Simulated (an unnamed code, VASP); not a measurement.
## CuO in VASP and in the unnamed code

```
Cu O
1.0
     2.31296   -1.69024    0.00000
     2.31296    1.69024    0.00000
    -0.84892    0.00000    4.99106
Cu O
2 2
Cartesian
  1.1565 0.8343 0.0000
  0.7320 -0.8343 2.4955
  2.0444 -0.2802 1.2662
  1.6199 0.2802 3.7618
```

Alike in both runs: task single point; functional PBE; k mesh 10 × 10 × 5; occupations fermi-dirac, width 0.05 eV; no spin polarisation.

|  | VASP | unnamed code |
| --- | --- | --- |
| version | VASP 6.6.1 | unnamed code |
| potentials or method | VASP PAW PBE potentials, release 64 (Cu_sv_GW, O) | unnamed-code PAW soft_1 |
| plane-wave cutoff (eV) | 820 | 420 |
| valence electrons in the cell | 50 | 50 |

The unnamed code gave:

```
gap on the k mesh at the Fermi level (eV)                     : none
pressure (GPa)                                                : 14.2
traceless stress, the component that is largest in VASP (GPa) : -2.96
rms of the force components (eV/Å)                            : 0.490
```

Q: Estimate VASP's values.

A: gap on the k mesh at the Fermi level (eV): none; pressure (GPa): 13.2; traceless stress, the component that is largest in VASP (GPa): -2.93; rms of the force components (eV/Å): 0.494.

Atom by atom the forces differ by 0.005 eV/Å (rms over components). A gap of «none» marks a metal or a gap that the smearing closes. With one functional, cell and mesh, what is left measures potentials, basis and numerics.

Run times:

|  | VASP | unnamed code |
| --- | --- | --- |
| wall time | not given | 9.7 s |
| run on | 1 core | 1 thread |
| processor | AMD EPYC 7R43 (Zen 3) | Intel Xeon at 2.3 GHz |
| launch command | `mpirun -np 1 vasp_std > vasp.out` | `dft run input.yaml --threads 1 --pin off --max-ram 3584MiB --backend cpu --events-out ev --progress --plain --runs-dir out` |

Each time is that of a single run on a host shared with other jobs, which can slow it. A run may also have computed things that aren't shown. The unnamed code was a development build.
